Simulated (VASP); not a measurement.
# TiCo (Pm-3m) in VASP: elastic constants with PBE

Aim: the elastic constants of TiCo with PBE.

All numbers are computed with VASP 6.6.1; they aren't measurements. Logs are shortened: lines on timing, memory, paths and dates and some standing lists are left out, and cuts for length are marked.

## Step 1: The cell of the first run

The structure is cubic, space group Pm-3m (No. 221). The conventional cell has a = 2.986 Å, b = 2.986 Å, c = 2.986 Å, α = 90.00°, β = 90.00°, γ = 90.00°. Co (site symmetry m-3m) has 8 Ti at 2.59 Å and 6 Co at 2.99 Å within 3.4 Å. Within 3.4 Å of Ti (site symmetry m-3m) lie 8 Co at 2.59 Å and 6 Ti at 2.99 Å.

## Step 2: Elastic constants, PBE, collinear spin, ferromagnetic start

The input, INCAR:

```
PREC = Accurate
ENCUT = 600
EDIFF = 1E-8
ISMEAR = -1
SIGMA = 0.05
LREAL = False
LASPH = True
NELM = 200
ALGO = Normal
ISIF = 3
LWAVE = False
LCHARG = False
ISPIN = 2
MAGMOM = 2 1
LORBIT = 11
LMAXMIX = 4
GGA = PE
IBRION = 6
NFREE = 2
POTIM = 0.015
NSW = 1
GGA_COMPAT = False
```

The input, KPOINTS:

```
Automatic mesh
0
Gamma
  7 7 7
```

The input, POSCAR:

```
TiCo
1.0
    2.9861109900      0.0000000000      0.0000000000
    0.0000000000      2.9861109900      0.0000000000
    0.0000000000      0.0000000000      2.9861109900
Co Ti
1 1
Direct
    0.5000000000      0.5000000000      0.5000000000
    0.0000000000      0.0000000000      0.0000000000
```

Potentials or basis: VASP PAW PBE potentials, release 64 (Co, Ti_sv).

Started as:

```bash
$ cat potpaw_PBE.64/Co/POTCAR potpaw_PBE.64/Ti_sv/POTCAR > POTCAR
$ mpirun -np 1 vasp_std > vasp.out
```

OUTCAR:

```text
PREC = Accurate
   ENCUT = 600
   EDIFF = 1E-8
   ISMEAR = -1
   LREAL = False
   LASPH = True
   NELM = 200
   ISIF = 3
   ISPIN = 2
   LORBIT = 11
   GGA = PE
   IBRION = 6
   NFREE = 2
   POTIM = 0.015
   NSW = 1

 ion  position               nearest neighbor table
   1  0.500  0.500  0.500-   2 2.59   2 2.59   2 2.59   2 2.59   2 2.59   2 2.59   2 2.59   2 2.59

   2  0.000  0.000  0.000-   1 2.59   1 2.59   1 2.59   1 2.59   1 2.59   1 2.59   1 2.59   1 2.59

  LATTYP: Found a simple cubic cell.
 ALAT       =     2.9861109900

  Lattice vectors:

 A1 = (   2.9861109900,   0.0000000000,   0.0000000000)
 A2 = (   0.0000000000,   2.9861109900,   0.0000000000)
 A3 = (   0.0000000000,   0.0000000000,   2.9861109900)

Analysis of symmetry for initial positions (statically):
=====================================================================
 Subroutine PRICEL returns:
 Original cell was already a primitive cell.

 Routine SETGRP: Setting up the symmetry group for a
 simple cubic supercell.

 Subroutine GETGRP returns: Found 48 space group operations
 (whereof 48 operations were pure point group operations)
 out of a pool of 48 trial point group operations.

The static configuration has the point symmetry O_h .

Analysis of symmetry for dynamics (positions and initial velocities):
=====================================================================
 Subroutine PRICEL returns:
 Original cell was already a primitive cell.

 Routine SETGRP: Setting up the symmetry group for a
 simple cubic supercell.

 Subroutine GETGRP returns: Found 48 space group operations
 (whereof 48 operations were pure point group operations)
 out of a pool of 48 trial point group operations.

The dynamic configuration has the point symmetry O_h .

Analysis of structural, dynamic, and magnetic symmetry:
=====================================================================
 Subroutine PRICEL returns:
 Original cell was already a primitive cell.

 Routine SETGRP: Setting up the symmetry group for a
 simple cubic supercell.

 Subroutine GETGRP returns: Found 48 space group operations
 (whereof 48 operations were pure point group operations)
 out of a pool of 48 trial point group operations.

The overall configuration has the point symmetry O_h .

 Subroutine INISYM returns: Found 48 space group operations
 (whereof 48 operations are pure point group operations),
 and found     1 'primitive' translations

----------------------------------------------------------------------------------------

                                     Primitive cell

  volume of cell :      26.6267

  direct lattice vectors                    reciprocal lattice vectors
     2.986110990  0.000000000  0.000000000     0.334883735  0.000000000  0.000000000
     0.000000000  2.986110990  0.000000000     0.000000000  0.334883735  0.000000000
     0.000000000  0.000000000  2.986110990     0.000000000  0.000000000  0.334883735

  length of vectors
     2.986110990  2.986110990  2.986110990     0.334883735  0.334883735  0.334883735

  position of ions in fractional coordinates (direct lattice)
     0.500000000  0.500000000  0.500000000
     0.000000000  0.000000000  0.000000000

  ion indices of the primitive-cell ions
   primitive index   ion index
                 1           1
                 2           2

[... 121 lines left out ...]
  --------------------------------------------------------------------------------------
  -------------------------------------------------------------------------------------
  Total       -0.1405392     -0.1405392     -0.1405392     -0.0000000      0.0000000     -0.0000000
  in kB       -8.4564906     -8.4564906     -8.4564906     -0.0000000      0.0000000     -0.0000000
  external PRESSURE =      -8.4564906 kB  Pullay stress =       0.0000000 kB
[... 89 lines left out ...]
  FREE ENERGIE OF THE ION-ELECTRON SYSTEM (eV)
  ---------------------------------------------------
  free  energy   TOTEN  =       -15.6917487404 eV

  energy  without entropy=      -15.6816023472  energy(sigma->0) =      -15.68667554

 E-fermi :  10.1182     XC(G=0): -12.6556

 val. band max:       10.0572624212   @ k =   0.4286   0.4286   0.1429
 cond. band min:      10.1425558194   @ k =   0.4286   0.1429   0.4286
 fundamental gap:      0.0852933982
 Fermi energy:        10.1182017228

 spin component 1

 k-point     1 :       0.0000    0.0000    0.0000
  band No.  band energies     occupation
      1     -47.0072      1.00000
      2     -23.1018      1.00000
      3     -23.1018      1.00000
      4     -23.0815      1.00000
      5       2.3814      1.00000
      6       5.8713      1.00000
[... 895 lines left out ...]
      5       5.6231      1.00000
      6       6.8067      1.00000
[... 8 lines left out ...]
     15      12.5341      0.00000
     16      14.0984      0.00000

 [... further k-points ...]

[... ionic steps 4 to 14 ...]

--------------------------------------- Ionic step       15  -------------------------------------------

 number of electron      20.9999987 magnetization       0.8264276

------------------------ aborting loop because EDIFF is reached ----------------------------------------
[... 67 lines left out ...]
--------------------------------------- Ionic step       17  -------------------------------------------

 number of electron      20.9999986 magnetization       0.8264338

 Free energy of the ion-electron system (eV)
  ---------------------------------------------------
  ext. energy  EPLUGINS =         0.00000000
  ---------------------------------------------------
  free energy    TOTEN  =       -15.69452989 eV

  energy without entropy =      -15.68475233  energy(sigma->0) =      -15.68964111

 E-fermi :   9.9200     XC(G=0): -12.5750

 val. band max:        9.9036873093   @ k =   0.4286   0.4286   0.1429
 cond. band min:      10.0257794878   @ k =   0.1429   0.0000   0.2857
 fundamental gap:      0.1220921785
 Fermi energy:         9.9199654221

 spin component 1

 k-point     1 :       0.0000    0.0000    0.0000
  band No.  band energies     occupation
      1     -47.2247      1.00000
      2     -23.3172      1.00000
      3     -23.3171      1.00000
      4     -23.3171      1.00000
      5       2.2491      1.00000
      6       5.7608      1.00000
[... 936 lines left out ...]
  FREE ENERGIE OF THE ION-ELECTRON SYSTEM (eV)
  ---------------------------------------------------
  free  energy   TOTEN  =       -15.6945298904 eV

  energy  without entropy=      -15.6847523280  energy(sigma->0) =      -15.68964111

 INTERNAL STRAIN TENSORS FROM STRAINED CELLS
 ============================================

 INTERNAL STRAIN TENSOR FOR ION    1 for displacements in x,y,z  (eV/Angst):
          X           Y           Z          XY          YZ          ZX
  --------------------------------------------------------------------------------
  x     0.00000     0.00000     0.00000     0.00000     0.00000    -0.00000
  y     0.00000     0.00000     0.00000     0.00000     0.00000     0.00000
  z     0.00000     0.00000     0.00000     0.00000     0.00000     0.00000

 INTERNAL STRAIN TENSORS FROM DISPLACED ATOMS
 ============================================

 INTERNAL STRAIN TENSOR FOR ION    1 for displacements in x,y,z  (eV/Angst):
          X           Y           Z          XY          YZ          ZX
  --------------------------------------------------------------------------------
  x     0.00000     0.00000     0.00000     0.00000     0.00000     0.00000
  y     0.00000     0.00000     0.00000     0.00000     0.00000     0.00000
  z     0.00000     0.00000     0.00000     0.00000     0.00000     0.00000

 INTERNAL STRAIN TENSOR FOR ION    2 for displacements in x,y,z  (eV/Angst):
          X           Y           Z          XY          YZ          ZX
  --------------------------------------------------------------------------------
  x     0.00000     0.00000     0.00000     0.00000     0.00000     0.00000
  y     0.00000     0.00000     0.00000     0.00000     0.00000     0.00000
  z     0.00000     0.00000     0.00000     0.00000     0.00000     0.00000

 Eigenvectors and eigenvalues of the dynamical matrix
 ----------------------------------------------------

   1 f  =    6.862507 THz    43.118402 2PiTHz  228.908587 cm-1    28.381035 meV
             X         Y         Z           dx          dy          dz
      1.493055  1.493055  1.493055     0.000000    0.669484   -0.000000
      0.000000  0.000000  0.000000     0.000000   -0.742827    0.000000
[... 21 lines left out ...]
   6 f/i=    0.000356 THz     0.002237 2PiTHz    0.011877 cm-1     0.001473 meV
             X         Y         Z           dx          dy          dz
      1.493055  1.493055  1.493055    -0.000000   -0.000000   -0.742827
      0.000000  0.000000  0.000000     0.000000    0.000000   -0.669484

--------------------------------------------------------------------------------------------------------

 ELASTIC MODULI CONTR FROM IONIC RELAXATION (kBar)
 Direction    XX          YY          ZZ          XY          YZ          ZX
 --------------------------------------------------------------------------------
 XX           0.0000      0.0000      0.0000      0.0000      0.0000      0.0000
 YY           0.0000      0.0000      0.0000      0.0000      0.0000      0.0000
 ZZ           0.0000      0.0000      0.0000      0.0000      0.0000      0.0000
 XY           0.0000      0.0000      0.0000      0.0000      0.0000      0.0000
 YZ           0.0000      0.0000      0.0000      0.0000      0.0000      0.0000
 ZX           0.0000      0.0000      0.0000      0.0000      0.0000      0.0000
 --------------------------------------------------------------------------------

 TOTAL ELASTIC MODULI (kBar)
 Direction    XX          YY          ZZ          XY          YZ          ZX
 --------------------------------------------------------------------------------
 XX        2866.9068   1046.2013   1046.2013      0.0000     -0.0000      0.0000
 YY        1046.2013   2866.9068   1046.2013      0.0000      0.0000      0.0000
 ZZ        1046.2013   1046.2013   2866.9068     -0.0000      0.0000     -0.0000
 XY           0.0000      0.0000     -0.0000    620.2351      0.0000      0.0000
 YZ          -0.0000      0.0000      0.0000      0.0000    620.2351      0.0000
 ZX           0.0000      0.0000     -0.0000      0.0000      0.0000    620.2351
 --------------------------------------------------------------------------------

 total charge

# of ion       s       p       d       tot
------------------------------------------
    1        0.527   0.459   7.302   8.288
    2        2.247   6.181   1.856  10.284
--------------------------------------------------
tot          2.773   6.640   9.159  18.572

 magnetization (x)

# of ion       s       p       d       tot
------------------------------------------
    1        0.028  -0.005   0.910   0.932
    2       -0.003  -0.013  -0.035  -0.051
--------------------------------------------------
tot          0.025  -0.019   0.875   0.881
```

Wall time 16 min (1 thread of Oxide Virtual Turin-like, shared host); peak memory 0.24 GiB.

What came out:

```
Net moment                                            : 0.83 μB per cell
Site moments                                          : Co +0.93; Ti -0.05 μB
Valence electrons inside the program's atomic spheres : Co 8.29; Ti 10.28
Elastic constants C11, C12, C44                       : 287, 105, 62 GPa
Voigt bulk modulus                                    : 165 GPa
Highest phonon frequency at Γ                         : 229 cm⁻¹
```

Phonon frequencies in cm⁻¹ (negative: imaginary):
```csv
q point,frequencies
"(0.000, 0.000, 0.000)",0 0 0 229 229 229
```

Elastic tensor in Voigt notation (GPa, in the Cartesian axes of the cell as first typed):
```
287 105 105   0   0   0
105 287 105   0   0   0
105 105 287   0   0   0
  0   0   0  62   0   0
  0   0   0   0  62   0
  0   0   0   0   0  62
```

Clamped-ion elastic tensor (GPa):
```
287 105 105   0   0   0
105 287 105   0   0   0
105 105 287   0   0   0
  0   0   0  62   0   0
  0   0   0   0  62   0
  0   0   0   0   0  62
```
